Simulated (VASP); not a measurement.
A run of VASP 6.6.1 is set up as follows.

INCAR

```
SYSTEM = Te2Mo
PREC = Accurate
ENCUT = 520
EDIFF = 1E-7
ISMEAR = 0
SIGMA = 0.01
LREAL = .False.
LASPH = .True.
NELM = 60
ALGO = Normal
ISIF = 2
LWAVE = .False.
LCHARG = .False.
LDIPOL = .True.
IDIPOL = 3
DIPOL = 0.5 0.5 0.285
GGA = CA
NBANDS = 20
```

Contents of KPOINTS:

```
regular mesh
0
Gamma
  12 12 1
  0 0 0
```

The input POSCAR:

```
Te2Mo
1.0
    3.5613615028      0.0000000000      0.0000000000
   -1.7806807514      3.0842295335      0.0000000000
    0.0000000000      0.0000000000     31.5341825584
Mo Te
1 2
Direct
    0.3333333333      0.6666666667      0.2854045759
    0.6666666667      0.3333333333      0.3421377286
    0.6666666667      0.3333333333      0.2286714232
```

Potentials or basis: VASP PAW LDA potentials, release 64 (Mo_sv, Te).

The run is started by

```console
$ cat potpaw_LDA.64/Mo_sv/POTCAR potpaw_LDA.64/Te/POTCAR > POTCAR
$ mpirun -np 1 vasp_std > vasp.out
```

(1) What does it give for the largest force?

(2) Predict the band gap on the k mesh.

## Answers

(1) 0.363 eV/Å.

(2) 1.04 eV, direct.

Caveat: spin-orbit coupling is left out, which moves the levels of the heavy elements.

Time and hardware: the LDA single point behind this (3 atoms in its input) took 2 min on one MPI rank of Intel Xeon 6975P-C (Granite Rapids). The host was shared with other jobs, which can slow a run.
